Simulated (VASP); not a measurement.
# ZnO (P6_3/mmc) in VASP: notebook

Aim: see how the results for ZnO move with the level of theory and the settings. Levels: PBEsol, LDA. Tasks: relaxation of cell and atoms.

All numbers are computed with VASP 6.6.1; they aren't measurements. Logs are shortened: lines on timing, memory, paths and dates and some standing lists are left out, and cuts for length are marked.

### Step 1. The cell of the first run

The structure is hexagonal, space group P6_3/mmc (No. 194). Conventional cell: a = 3.025 Å, b = 3.025 Å, c = 5.192 Å, α = 90.00°, β = 90.00°, γ = 120.00°. Within 2.9 Å of Zn (site symmetry -3m) lie 6 O at 2.18 Å and 2 Zn at 2.60 Å. O (site symmetry -6m2) has 6 Zn at 2.18 Å within 2.9 Å.

### Step 2. Relaxation of cell and atoms, PBEsol

INCAR reads:

```
  PREC = Accurate
  ENCUT = 600
  EDIFF = 1E-7
  ISMEAR = -1
  SIGMA = 0.02
  LREAL = False
  LASPH = True
  NELM = 100
  ALGO = Normal
  ISIF = 3
  LWAVE = False
  LCHARG = False
  GGA = PS
  IBRION = 2
  NSW = 80
  EDIFFG = -0.005
```

KPOINTS reads:

```
regular mesh
0
Gamma
  12 12 4
```

POSCAR reads:

```
ZnO
1.0
    3.0251896613      0.0000000000      0.0000000000
   -1.5125948307      2.6198910980      0.0000000000
    0.0000000000      0.0000000000      5.1920976491
Zn O
2 2
Direct
    0.0000000000      0.0000000000      0.0000000000
    0.0000000000      0.0000000000      0.5000000000
    0.3333333333      0.6666666667      0.2500000000
    0.6666666667      0.3333333333      0.7500000000
```

Potentials or basis: VASP PAW PBE potentials, release 64 (Zn, O).

Launch:

```console
cat potpaw_PBE.64/Zn/POTCAR potpaw_PBE.64/O/POTCAR > POTCAR
mpirun -np 1 vasp_std > vasp.out
```

OUTCAR:

```text
PREC = Accurate
   ENCUT = 600
   EDIFF = 1E-7
   ISMEAR = -1
   LREAL = False
   LASPH = True
   NELM = 100
   ISIF = 3
   GGA = PS
   IBRION = 2
   NSW = 80
   EDIFFG = -0.005

 ion  position               nearest neighbor table
   1  0.000  0.000  0.000-   3 2.18   4 2.18   4 2.18   3 2.18   4 2.18   3 2.18   2 2.60   2 2.60

   2  0.000  0.000  0.500-   3 2.18   4 2.18   4 2.18   3 2.18   4 2.18   3 2.18   1 2.60   1 2.60

   3  0.333  0.667  0.250-   1 2.18   2 2.18   1 2.18   2 2.18   1 2.18   2 2.18
   4  0.667  0.333  0.750-   1 2.18   2 2.18   1 2.18   2 2.18   1 2.18   2 2.18

  LATTYP: Found a hexagonal cell.
 ALAT       =     3.0251896613
 C/A-ratio  =     1.7162883093

  Lattice vectors:

 A1 = (   3.0251896613,   0.0000000000,   0.0000000000)
 A2 = (  -1.5125948307,   2.6198910980,   0.0000000000)
 A3 = (   0.0000000000,   0.0000000000,   5.1920976491)

Analysis of symmetry for initial positions (statically):
=====================================================================
 Subroutine PRICEL returns:
 Original cell was already a primitive cell.

 Routine SETGRP: Setting up the symmetry group for a
 hexagonal supercell.

 Subroutine GETGRP returns: Found 24 space group operations
 (whereof 12 operations were pure point group operations)
 out of a pool of 24 trial point group operations.

The static configuration has the point symmetry D_3d.
 The point group associated with its full space group is D_6h.

Analysis of symmetry for dynamics (positions and initial velocities):
=====================================================================
 Subroutine PRICEL returns:
 Original cell was already a primitive cell.

 Routine SETGRP: Setting up the symmetry group for a
 hexagonal supercell.

 Subroutine GETGRP returns: Found 24 space group operations
 (whereof 12 operations were pure point group operations)
 out of a pool of 24 trial point group operations.

The dynamic configuration has the point symmetry D_3d.
 The point group associated with its full space group is D_6h.

 Subroutine INISYM returns: Found 24 space group operations
 (whereof 12 operations are pure point group operations),
 and found     1 'primitive' translations

----------------------------------------------------------------------------------------

                                     Primitive cell

  volume of cell :      41.1508

  direct lattice vectors                    reciprocal lattice vectors
     3.025189661  0.000000000  0.000000000     0.330557787  0.190847627  0.000000000
    -1.512594831  2.619891098  0.000000000     0.000000000  0.381695255  0.000000000
     0.000000000  0.000000000  5.192097649     0.000000000  0.000000000  0.192600384

  length of vectors
     3.025189661  3.025189661  5.192097649     0.381695255  0.381695255  0.192600384

  position of ions in fractional coordinates (direct lattice)
     0.000000000  0.000000000  0.000000000
     0.000000000  0.000000000  0.500000000
     0.333333333  0.666666667  0.250000000
     0.666666667  0.333333333  0.750000000

  ion indices of the primitive-cell ions
   primitive index   ion index
                 1           1
                 2           2
                 3           3
                 4           4

----------------------------------------------------------------------------------------

 KPOINTS: regular mesh

Automatic generation of k-mesh.
 Grid dimensions read from file:
 generate k-points for:   12   12    4

 Generating k-lattice:

  Cartesian coordinates                     Fractional coordinates (reciprocal lattice)
     0.027546482  0.015903969  0.000000000     0.083333333 -0.000000000  0.000000000
     0.000000000  0.031807938  0.000000000     0.000000000  0.083333333  0.000000000
     0.000000000  0.000000000  0.048150096     0.000000000  0.000000000  0.250000000

  Length of vectors
     0.031807938  0.031807938  0.048150096

  Shift w.r.t. Gamma in fractional coordinates (k-lattice)
     0.000000000  0.000000000  0.000000000

 Subroutine IBZKPT returns following result:
 ===========================================

 Found     57 irreducible k-points:

 Following reciprocal coordinates:
            Coordinates               Weight
  0.000000  0.000000  0.000000      1.000000
  0.083333 -0.000000  0.000000      6.000000
  0.166667  0.000000  0.000000      6.000000
  0.250000 -0.000000  0.000000      6.000000
  0.333333  0.000000  0.000000      6.000000
  0.416667  0.000000  0.000000      6.000000
[... 16 lines left out ...]
  0.250000 -0.000000  0.250000     12.000000
  0.333333  0.000000  0.250000     12.000000
 [... further k-points ...]
   k-points           NKPTS =     57   k-points in BZ     NKDIM =     57   number of bands    NBANDS=     22
   number of dos      NEDOS =    301   number of ions     NIONS =      4
   total plane-waves  NPLWV =  24192
   dimension x,y,z NGX =    24 NGY =   24 NGZ =   42
   dimension x,y,z NGXF=    48 NGYF=   48 NGZF=   84
   ions per type =               2   2
   NGX,Y,Z   is equivalent  to a cutoff of  13.19, 13.19, 13.45 a.u.
   NGXF,Y,Z  is equivalent  to a cutoff of  26.38, 26.38, 26.90 a.u.
 SYSTEM =  unknown system
   PREC   = accura    normal or accurate (medium, high low for compatibility)
   ISTART =      0    job   : 0-new  1-cont  2-samecut
   ICHARG =      2    charge: 1-file 2-atom 10-const
   ISPIN  =      1    spin polarized calculation?
   LNONCOLLINEAR =      F non collinear calculations
   LSORBIT =      F    spin-orbit coupling
   LASPH  =      T    aspherical Exc in radial PAW
   ENCUT  =  600.0 eV  44.10 Ry    6.64 a.u.   6.04  6.04 10.37*2*pi/ulx,y,z
   NELM   =    100;   NELMIN=  2; NELMDL= -5     # of ELM steps
   EDIFF  = 0.1E-06   stopping-criterion for ELM
   LREAL  =      F    real-space projection
   EDIFFG = -.5E-02   stopping-criterion for IOM
   NSW    =     80    number of steps for IOM
   IBRION =      2    ionic relax: 0-MD 1-quasi-New 2-CG
   NFREE  =      1    steps in history (QN), initial steepest desc. (CG)
   ISIF   =      3    stress and relaxation
   ISYM   =      2    0-nonsym 1-usesym 2-fastsym
   POTIM  = 0.5000    time-step for ionic-motion
   TEBEG  =    0.0;   TEEND  =   0.0 temperature during run
   PSTRESS=    0.0 pullay stress
   NELECT =      36.0000    total number of electrons
   NUPDOWN=      -1.0000    fix difference up-down
   EMIN   =  10.00;   EMAX   =-10.00  energy-range for DOS
   EFERMI =   0.00;   METHOD = LEGACY
   ISMEAR =    -1;   SIGMA  =   0.02  broadening in eV -4-tet -1-fermi 0-gaus
   EFERMI_NEDOS =   21; number of points for ismear=-14 and -15
   IALGO  =     38    algorithm
   IMIX   =      4    mixing-type and parameters
     AMIX     =   0.40;   BMIX     =  1.00
     AMIX_MAG =   1.60;   BMIX_MAG =  1.00
  volume/ion in A,a.u.               =      10.29        69.42
  Fermi-wavevector in a.u.,A,eV,Ry     =   1.565727  2.958795 33.354705  2.451502
  Thomas-Fermi vector in A             =   2.668160
   LORBIT       =      0    0 simple, 1 ext, 2 COOP (PROOUT), +10 PAW based schemes
   GGA     = PS    functional components
   LHFCALC =     F    Hartree Fock is set to
   AEXX    =    0.0000 exact exchange contribution
   IVDW    =     0    specifies the selected vdW correction
   LEPSILON=     F    determine dielectric tensor
   LRPA    =     F    only Hartree local field effects (RPA)
 conjugate gradient relaxation of ions
 non-spin polarized calculation
  energy-cutoff  :      600.00
  volume of cell :       41.15
 maximum number of plane-waves:      1404
   NGX = 13   NGY = 13   NGZ = 21

--------------------------------------- Ionic step        1  -------------------------------------------

 number of electron      36.0000030 magnetization

 Free energy of the ion-electron system (eV)
  ---------------------------------------------------
  ext. energy  EPLUGINS =         0.00000000
  ---------------------------------------------------
  free energy    TOTEN  =       -18.62465261 eV

  energy without entropy =      -18.62465255  energy(sigma->0) =      -18.62465258

------------------------ aborting loop because EDIFF is reached ----------------------------------------

  FORCE on cell =-STRESS in cart. coord.  units (eV):
  Direction    XX          YY          ZZ          XY          YZ          ZX
  --------------------------------------------------------------------------------------
  -------------------------------------------------------------------------------------
  Total       -1.7096140     -1.7096140     -1.8659704      0.0000000      0.0000000      0.0000000
  in kB      -66.5625487    -66.5625487    -72.6501700      0.0000000      0.0000000      0.0000000
  external PRESSURE =     -68.5917558 kB  Pullay stress =       0.0000000 kB
[... 251 lines left out ...]
  energy  without entropy=      -18.6606576152  energy(sigma->0) =      -18.66065762

--------------------------------------- Ionic step        8  -------------------------------------------

 number of electron      35.9999965 magnetization

 Free energy of the ion-electron system (eV)
  ---------------------------------------------------
  ext. energy  EPLUGINS =         0.00000000
  ---------------------------------------------------
  free energy    TOTEN  =       -18.66066373 eV

  energy without entropy =      -18.66066373  energy(sigma->0) =      -18.66066373

 E-fermi :   2.8211     XC(G=0): -12.4712

 val. band max:        2.4916801793   @ k =   0.0000   0.0000   0.0000
 cond. band min:       3.1201550102   @ k =   0.0000   0.0000   0.0000
 fundamental gap:      0.6284748308
 Fermi energy:         2.8211130166

 k-point     1 :       0.0000    0.0000    0.0000
  band No.  band energies     occupation
      1     -16.0004      2.00000
      2     -14.7448      2.00000
      3      -5.0107      2.00000
      4      -3.3458      2.00000
      5      -3.3458      2.00000
      6      -3.1685      2.00000
[... 574 lines left out ...]
      6      -3.1515      2.00000
[... 14 lines left out ...]
     21      11.6192      0.00000
     22      12.6959      0.00000

 [... further k-points ...]

------------------------ aborting loop because EDIFF is reached ----------------------------------------

  FORCE on cell =-STRESS in cart. coord.  units (eV):
  Direction    XX          YY          ZZ          XY          YZ          ZX
  --------------------------------------------------------------------------------------
  -------------------------------------------------------------------------------------
  Total       -0.0183010     -0.0183010     -0.0169117      0.0000000      0.0000000      0.0000000
  in kB       -0.7419821     -0.7419821     -0.6856563      0.0000000      0.0000000      0.0000000
  external PRESSURE =      -0.7232068 kB  Pullay stress =       0.0000000 kB
[... 19 lines left out ...]
  FREE ENERGIE OF THE ION-ELECTRON SYSTEM (eV)
  ---------------------------------------------------
  free  energy   TOTEN  =       -18.6606637348 eV

  energy  without entropy=      -18.6606637341  energy(sigma->0) =      -18.66066373

 reached required accuracy - stopping structural energy minimisation
```

It took 1.8 min on 1 thread of Intel Xeon 6975P-C (Granite Rapids), shared host; peak memory 0.2 GiB.

Results:

- Free energy: -18.6607 eV
- Relaxed volume: 9.88 Å³/atom
- Relaxed cell: a = 2.983 Å, b = 2.983 Å, c = 5.128 Å, α = 90.00°, β = 90.00°, γ = 120.00°
- Space group after relaxing (to 0.1 Å): P6_3/mmc (No. 194)
- Energy gained by relaxing: 9.0 meV/atom
- Ionic steps: 8
- Pressure after relaxing: -0.1 GPa
- Band gap on the k mesh: 0.63 eV

Step by step:
```tsv
step	energy change (eV)	largest force (eV/Å)	pressure (GPa)	volume (Å³)
1	0.0000	0.0000	-6.86	41.15
2	-0.0225	0.0000	4.62	38.58
3	-0.0358	0.0000	-0.05	39.53
4	-0.0358	0.0000	0.11	39.50
5	-0.0360	0.0000	0.06	39.49
6	-0.0360	0.0000	0.14	39.48
7	-0.0360	0.0000	0.10	39.48
8	-0.0360	0.0000	-0.07	39.52
```

Final structure:
```
Zn O
1.0
     2.98300    0.00000    0.00000
    -1.49150    2.58335    0.00000
     0.00000    0.00000    5.12808
Zn O
2 2
Direct
  0.00000 0.00000 0.00000
  0.00000 0.00000 0.50000
  0.33333 0.66667 0.25000
  0.66667 0.33333 0.75000
```

Levels at points of the mesh, in eV from the valence-band top:
```csv
k point,band 15,band 16,band 17,band 18,band 19,band 20,band 21,band 22
"(0.00, 0.00, 0.00)",-1.24,-1.24,0.00,0.00,0.63,5.46,8.58,13.85
"(0.50, 0.00, 0.00)",-3.44,-2.58,-0.77,-0.05,5.92,6.37,6.94,9.85
"(0.00, 0.00, 0.50)",-0.53,-0.53,-0.53,-0.53,3.72,3.72,10.88,10.88
"(0.50, 0.00, 0.50)",-1.41,-1.41,-1.19,-1.19,5.02,5.02,9.67,9.67
```

Caveat: semilocal functionals underestimate gaps, and a narrow one can read as zero; the PAW data sets were made with another functional, which shifts forces and pressure a little.

### Step 3. Relaxation of cell and atoms, LDA

INCAR reads:

```
PREC = Accurate
ENCUT = 600
EDIFF = 1E-6
ISMEAR = -1
SIGMA = 0.02
LREAL = False
LASPH = True
NELM = 80
ALGO = Normal
ISIF = 3
LWAVE = False
LCHARG = False
GGA = CA
IBRION = 2
NSW = 80
EDIFFG = -0.005
```

KPOINTS reads:

```
Automatic mesh
0
Gamma
  12 12 4
```

POSCAR is that of step 2.

Potentials or basis: VASP PAW LDA potentials, release 64 (Zn, O).

Launch:

```console
cat potpaw_LDA.64/Zn/POTCAR potpaw_LDA.64/O/POTCAR > POTCAR
mpirun -np 1 vasp_std > vasp.out
```

It took 1.8 min on 1 thread of Intel Xeon 6975P-C (Granite Rapids), shared host; peak memory 0.18 GiB.

It converged, with:

```yaml
Free_energy: -20.4092 eV
Relaxed_volume: 9.52 Å³/atom
Relaxed_cell: a = 2.948 Å, b = 2.948 Å, c = 5.062 Å, α = 90.00°, β = 90.00°, γ = 120.00°
Space_group_after_relaxing_to_0.1_Å: P6_3/mmc (No. 194)
Energy_gained_by_relaxing: 33.4 meV/atom
Ionic_steps: 9
Pressure_after_relaxing: 0.0 GPa
Band_gap_on_the_k_mesh: 0.89 eV
```

The path:
```csv
step,energy change (eV),largest force (eV/Å),pressure (GPa),volume (Å³)
1,0.0000,0.0000,-13.13,41.15
2,-0.0740,0.0000,10.85,36.33
3,-0.1331,0.0000,-0.18,38.14
4,-0.1331,0.0000,0.07,38.08
5,-0.1334,0.0000,0.37,38.07
6,-0.1334,0.0000,0.29,38.06
7,-0.1334,0.0000,-0.34,38.15
8,-0.1334,0.0000,-0.12,38.11
9,-0.1334,0.0000,-0.01,38.09
```

Final structure:
```
Zn O
1.0
     2.94777    0.00000    0.00000
    -1.47388    2.55284    0.00000
     0.00000    0.00000    5.06201
Zn O
2 2
Direct
  0.00000 0.00000 0.00000
  0.00000 0.00000 0.50000
  0.33333 0.66667 0.25000
  0.66667 0.33333 0.75000
```

Levels at points of the mesh, in eV from the valence-band top:
| k point | band 15 | band 16 | band 17 | band 18 | band 19 | band 20 | band 21 | band 22 |
| --- | --- | --- | --- | --- | --- | --- | --- | --- |
| (0.00, 0.00, 0.00) | -1.35 | -1.35 | 0.00 | 0.00 | 0.89 | 5.59 | 8.83 | 13.97 |
| (0.50, 0.00, 0.00) | -3.52 | -2.76 | -0.79 | -0.05 | 6.05 | 6.50 | 7.14 | 9.99 |
| (0.00, 0.00, 0.50) | -0.57 | -0.57 | -0.57 | -0.57 | 3.95 | 3.95 | 11.04 | 11.04 |
| (0.50, 0.00, 0.50) | -1.45 | -1.45 | -1.26 | -1.26 | 5.13 | 5.13 | 9.89 | 9.89 |
